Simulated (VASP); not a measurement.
# W in VASP: single point with PBEsol

Aim: the single point of W with PBEsol.

Program: VASP 6.6.1. These are calculated values, not measurements. Logs are shortened: lines on timing, memory, paths and dates and some standing lists are left out, and cuts for length are marked.

## 1. The cell of the first run

The cell holds a slab with vacuum, 4 atoms: a = 3.204 Å, b = 3.204 Å, c = 25.026 Å, α = 90.00°, β = 90.00°, γ = 90.00°.

## 2. Single point, PBEsol

Contents of INCAR:

```
SYSTEM = W
PREC = Accurate
ENCUT = 400
EDIFF = 1E-6
ISMEAR = 1
SIGMA = 0.1
LREAL = .False.
LASPH = .True.
NELM = 120
ALGO = Normal
ISIF = 2
LWAVE = .False.
LCHARG = .False.
LDIPOL = .True.
IDIPOL = 3
DIPOL = 0.5 0.5 0.648
GGA = PS
NBANDS = 36
GGA_COMPAT = .False.
NELMDL = -8
```

Contents of KPOINTS:

```
Automatic mesh
0
Gamma
  10 10 1
  0 0 0
```

Contents of POSCAR:

```
W
1.0
    3.2041759515      0.0000000000      0.0000000000
    0.0000000000      3.2041759515      0.0000000000
    0.0000000000      0.0000000000     25.0256133264
W
4
Direct
    0.0000000000      0.0000000000      0.5585117584
    0.5000000000      0.5000000000      0.6165542727
    0.0000000000      0.0000000000      0.6818236696
    0.5000000000      0.5000000000      0.7347929206
```

Potentials or basis: VASP PAW PBE potentials, release 64 (W_sv).

On the command line:

```
$ cat potpaw_PBE.64/W_sv/POTCAR > POTCAR
$ mpirun -np 1 vasp_std > vasp.out
```

OUTCAR:

```text
SYSTEM = W
   PREC = Accurate
   ENCUT = 400
   EDIFF = 1E-6
   ISMEAR = 1
   LREAL = .False.
   LASPH = .True.
   NELM = 120
   ISIF = 2
   GGA = PS
   NELMDL = -8

 ion  position               nearest neighbor table
   1  0.000  0.000  0.559-   2 2.69   2 2.69   2 2.69   2 2.69   3 3.09
   2  0.500  0.500  0.617-   1 2.69   1 2.69   1 2.69   1 2.69   3 2.79   3 2.79   3 2.79   3 2.79
                             4 2.96
   3  0.000  0.000  0.682-   4 2.62   4 2.62   4 2.62   4 2.62   2 2.79   2 2.79   2 2.79   2 2.79
                             1 3.09
   4  0.500  0.500  0.735-   3 2.62   3 2.62   3 2.62   3 2.62   2 2.96

  LATTYP: Found a simple tetragonal cell.
 ALAT       =     3.2041759515
 C/A-ratio  =     7.8103118259

  Lattice vectors:

 A1 = (   3.2041759515,   0.0000000000,   0.0000000000)
 A2 = (   0.0000000000,   3.2041759515,   0.0000000000)
 A3 = (   0.0000000000,   0.0000000000,  25.0256133264)

Analysis of symmetry for initial positions (statically):
=====================================================================
 Subroutine PRICEL returns:
 Original cell was already a primitive cell.

 Routine SETGRP: Setting up the symmetry group for a
 simple tetragonal supercell.

 Subroutine GETGRP returns: Found  8 space group operations
 (whereof  8 operations were pure point group operations)
 out of a pool of 16 trial point group operations.

The static configuration has the point symmetry C_4v.

Analysis of symmetry for dynamics (positions and initial velocities):
=====================================================================
 Subroutine PRICEL returns:
 Original cell was already a primitive cell.

 Routine SETGRP: Setting up the symmetry group for a
 simple tetragonal supercell.

 Subroutine GETGRP returns: Found  8 space group operations
 (whereof  8 operations were pure point group operations)
 out of a pool of 16 trial point group operations.

The dynamic configuration has the point symmetry C_4v.

 Subroutine INISYM returns: Found  8 space group operations
 (whereof  8 operations are pure point group operations),
 and found     1 'primitive' translations

----------------------------------------------------------------------------------------

                                     Primitive cell

  volume of cell :     256.9316

  direct lattice vectors                    reciprocal lattice vectors
     3.204175951  0.000000000  0.000000000     0.312092724  0.000000000  0.000000000
     0.000000000  3.204175951  0.000000000     0.000000000  0.312092724  0.000000000
     0.000000000  0.000000000 25.025613326     0.000000000  0.000000000  0.039959061

  length of vectors
     3.204175951  3.204175951 25.025613326     0.312092724  0.312092724  0.039959061

  position of ions in fractional coordinates (direct lattice)
     0.000000000  0.000000000  0.558511758
     0.500000000  0.500000000  0.616554273
     0.000000000  0.000000000  0.681823670
     0.500000000  0.500000000  0.734792921

  ion indices of the primitive-cell ions
   primitive index   ion index
                 1           1
                 2           2
                 3           3
                 4           4

----------------------------------------------------------------------------------------

 KPOINTS: Automatic mesh

Automatic generation of k-mesh.
 Grid dimensions read from file:
 generate k-points for:   10   10    1

 Generating k-lattice:

  Cartesian coordinates                     Fractional coordinates (reciprocal lattice)
     0.031209272  0.000000000  0.000000000     0.100000000  0.000000000  0.000000000
     0.000000000  0.031209272  0.000000000     0.000000000  0.100000000  0.000000000
     0.000000000  0.000000000  0.039959061     0.000000000  0.000000000  1.000000000

  Length of vectors
     0.031209272  0.031209272  0.039959061

  Shift w.r.t. Gamma in fractional coordinates (k-lattice)
     0.000000000  0.000000000  0.000000000

 Subroutine IBZKPT returns following result:
 ===========================================

 Found     21 irreducible k-points:

 Following reciprocal coordinates:
            Coordinates               Weight
  0.000000  0.000000  0.000000      1.000000
  0.100000  0.000000  0.000000      4.000000
  0.200000  0.000000  0.000000      4.000000
  0.300000  0.000000  0.000000      4.000000
  0.400000  0.000000  0.000000      4.000000
  0.500000  0.000000  0.000000      2.000000
[... 13 lines left out ...]
  0.500000  0.400000  0.000000      4.000000
  0.500000  0.500000  0.000000      1.000000
   k-points           NKPTS =     21   k-points in BZ     NKDIM =     21   number of bands    NBANDS=     36
   number of dos      NEDOS =    301   number of ions     NIONS =      4
   total plane-waves  NPLWV =  96768
   dimension x,y,z NGX =    24 NGY =   24 NGZ =  168
   dimension x,y,z NGXF=    48 NGYF=   48 NGZF=  336
   ions per type =               4
   NGX,Y,Z   is equivalent  to a cutoff of  12.45, 12.45, 11.16 a.u.
   NGXF,Y,Z  is equivalent  to a cutoff of  24.90, 24.90, 22.32 a.u.
 SYSTEM =  W
   PREC   = accura    normal or accurate (medium, high low for compatibility)
   ISTART =      0    job   : 0-new  1-cont  2-samecut
   ICHARG =      2    charge: 1-file 2-atom 10-const
   ISPIN  =      1    spin polarized calculation?
   LNONCOLLINEAR =      F non collinear calculations
   LSORBIT =      F    spin-orbit coupling
   LASPH  =      T    aspherical Exc in radial PAW
   ENCUT  =  400.0 eV  29.40 Ry    5.42 a.u.   5.23  5.23 40.81*2*pi/ulx,y,z
   NELM   =    120;   NELMIN=  2; NELMDL= -8     # of ELM steps
   EDIFF  = 0.1E-05   stopping-criterion for ELM
   LREAL  =      F    real-space projection
   EDIFFG = 0.1E-04   stopping-criterion for IOM
   NSW    =      0    number of steps for IOM
   IBRION =     -1    ionic relax: 0-MD 1-quasi-New 2-CG
   NFREE  =      0    steps in history (QN), initial steepest desc. (CG)
   ISIF   =      2    stress and relaxation
   ISYM   =      2    0-nonsym 1-usesym 2-fastsym
   POTIM  = 0.5000    time-step for ionic-motion
   TEBEG  =    0.0;   TEEND  =   0.0 temperature during run
   PSTRESS=    0.0 pullay stress
   NELECT =      56.0000    total number of electrons
   NUPDOWN=      -1.0000    fix difference up-down
   EMIN   =  10.00;   EMAX   =-10.00  energy-range for DOS
   EFERMI =   0.00;   METHOD = LEGACY
   ISMEAR =     1;   SIGMA  =   0.10  broadening in eV -4-tet -1-fermi 0-gaus
   EFERMI_NEDOS =   21; number of points for ismear=-14 and -15
   IALGO  =     38    algorithm
   IMIX   =      4    mixing-type and parameters
     AMIX     =   0.40;   BMIX     =  1.00
     AMIX_MAG =   1.60;   BMIX_MAG =  1.00
  volume/ion in A,a.u.               =      64.23       433.46
  Fermi-wavevector in a.u.,A,eV,Ry     =   0.985217  1.861789 13.206517  0.970652
  Thomas-Fermi vector in A             =   2.116507
   LORBIT       =      0    0 simple, 1 ext, 2 COOP (PROOUT), +10 PAW based schemes
   GGA     = PS    functional components
   LHFCALC =     F    Hartree Fock is set to
   AEXX    =    0.0000 exact exchange contribution
   IVDW    =     0    specifies the selected vdW correction
   LEPSILON=     F    determine dielectric tensor
   LRPA    =     F    only Hartree local field effects (RPA)
 non-spin polarized calculation
 Methfessel and Paxton  Order N= 1 SIGMA  =   0.10
  energy-cutoff  :      400.00
  volume of cell :      256.93
 maximum number of plane-waves:      4712
 NGX is ok and might be reduce to    24
   NGX = 11   NGY = 11   NGZ = 81

 dipolmoment           0.000000      0.000000     -0.027217 electrons x Angstroem

 number of electron      55.9999981 magnetization

 dipolmoment           0.000000      0.000000      0.002150 electrons x Angstroem

 Free energy of the ion-electron system (eV)
  ---------------------------------------------------
  ext. energy  EPLUGINS =         0.00000000
  ---------------------------------------------------
  free energy    TOTEN  =       -49.59786962 eV

  energy without entropy =      -49.59388444  energy(sigma->0) =      -49.59654123

 E-fermi :  -0.3390     XC(G=0):  -4.3428

 val. band max:       -0.3766256102   @ k =   0.5000   0.3000   0.0000
 cond. band min:      -0.3351270139   @ k =   0.2000   0.2000   0.0000
 fundamental gap:      0.0414985963
 Fermi energy:        -0.3390452034

 k-point     1 :       0.0000    0.0000    0.0000
  band No.  band energies     occupation
      1     -74.1984      2.00000
      2     -74.1064      2.00000
      3     -74.0306      2.00000
      4     -73.8964      2.00000
      5     -38.6495      2.00000
      6     -38.6495      2.00000
[... 28 lines left out ...]
     35       2.4131      0.00000
     36       3.1301      0.00000

 k-point     2 :       0.1000    0.0000    0.0000
  band No.  band energies     occupation
      1     -74.1932      2.00000
      2     -74.1023      2.00000
      3     -74.0332      2.00000
      4     -73.9006      2.00000
      5     -38.7242      2.00000
      6     -38.6276      2.00000
[... 28 lines left out ...]
     35       2.2095      0.00000
     36       2.4828      0.00000

 k-point     3 :       0.2000    0.0000    0.0000
  band No.  band energies     occupation
      1     -74.1784      2.00000
      2     -74.0909      2.00000
      3     -74.0404      2.00000
      4     -73.9124      2.00000
      5     -38.8172      2.00000
      6     -38.7200      2.00000
[... 28 lines left out ...]
     35       2.3990      0.00000
     36       2.4191      0.00000
[... 625 lines left out ...]
 k-point    20 :       0.5000    0.4000    0.0000
  band No.  band energies     occupation
      1     -74.1075      2.00000
      2     -74.0871      2.00000
      3     -74.0295      2.00000
      4     -73.9520      2.00000
      5     -38.9767      2.00000
      6     -38.9701      2.00000
[... 28 lines left out ...]
     35       3.0092      0.00000
     36       3.0394      0.00000

 k-point    21 :       0.5000    0.5000    0.0000
  band No.  band energies     occupation
      1     -74.1068      2.00000
      2     -74.0864      2.00000
      3     -74.0287      2.00000
      4     -73.9513      2.00000
      5     -39.0000      2.00000
      6     -39.0000      2.00000
[... 28 lines left out ...]
     35       2.8395      0.00000
     36       2.8604      0.00000

------------------------ aborting loop because EDIFF is reached ----------------------------------------

 vacuum level on the upper side and lower side of the slab       (xc-potential included)         0.001        -0.033

  FORCE on cell =-STRESS in cart. coord.  units (eV):
  Direction    XX          YY          ZZ          XY          YZ          ZX
  --------------------------------------------------------------------------------------
  -------------------------------------------------------------------------------------
  Total       -6.6844574     -6.6844574     -1.9798287      0.0000000      0.0000000      0.0000000
  in kB      -41.6830318    -41.6830318    -12.3458429      0.0000000      0.0000000      0.0000000
  external PRESSURE =     -31.9039688 kB  Pullay stress =       0.0000000 kB

 VOLUME and BASIS-vectors are now :
 -----------------------------------------------------------------------------
  energy-cutoff  :      400.00
  volume of cell :      256.93
      direct lattice vectors                 reciprocal lattice vectors
     3.204175951  0.000000000  0.000000000     0.312092724  0.000000000  0.000000000
     0.000000000  3.204175951  0.000000000     0.000000000  0.312092724  0.000000000
     0.000000000  0.000000000 25.025613326     0.000000000  0.000000000  0.039959061

 POSITION                                       TOTAL-FORCE (eV/Angst)
 -----------------------------------------------------------------------------------
      0.00000      0.00000     13.97710         0.000000      0.000000      1.580566
      1.60209      1.60209     15.42965        -0.000000      0.000000     -1.903147
      0.00000      0.00000     17.06306         0.000000      0.000000      0.395177
      1.60209      1.60209     18.38864        -0.000000     -0.000000     -0.072597
 -----------------------------------------------------------------------------------
    total drift:                                0.000000      0.000000      0.005717

  FREE ENERGIE OF THE ION-ELECTRON SYSTEM (eV)
  ---------------------------------------------------
  free  energy   TOTEN  =       -49.5978696166 eV

  energy  without entropy=      -49.5938844433  energy(sigma->0) =      -49.59654123

 vacuum level on the upper side and lower side of the slab         3.824         3.791
```

Wall time 2.7 min (1 thread of Intel Xeon 6975P-C (Granite Rapids), shared host); peak memory 0.33 GiB.

Results:

```
Free energy            : -49.5979 eV
Largest force          : 1.903 eV/Å
Band gap on the k mesh : zero (bands 28 and 29 overlap by 1.69 eV)
```

Forces in eV/Å, atoms in the order of the input:
```
W    0.000  0.000  1.581
W    0.000  0.000 -1.903
W    0.000  0.000  0.395
W    0.000  0.000 -0.073
```

Levels at points of the mesh, in eV from the Fermi level:
| k point | band 25 | band 26 | band 27 | band 28 | band 29 | band 30 | band 31 | band 32 |
| --- | --- | --- | --- | --- | --- | --- | --- | --- |
| (0.00, 0.00, 0.00) | -0.76 | -0.34 | -0.31 | -0.25 | -0.25 | -0.06 | 0.34 | 0.95 |
| (0.50, 0.00, 0.00) | -0.94 | -0.83 | -0.38 | -0.32 | 0.79 | 1.27 | 1.81 | 2.08 |
| (0.50, 0.50, 0.00) | -1.40 | -1.40 | 1.42 | 1.42 | 1.69 | 1.83 | 2.47 | 2.47 |

Caveat: the PAW data sets were made with another functional, which shifts forces and pressure a little; spin-orbit coupling is left out, which moves the levels of the heavy elements.
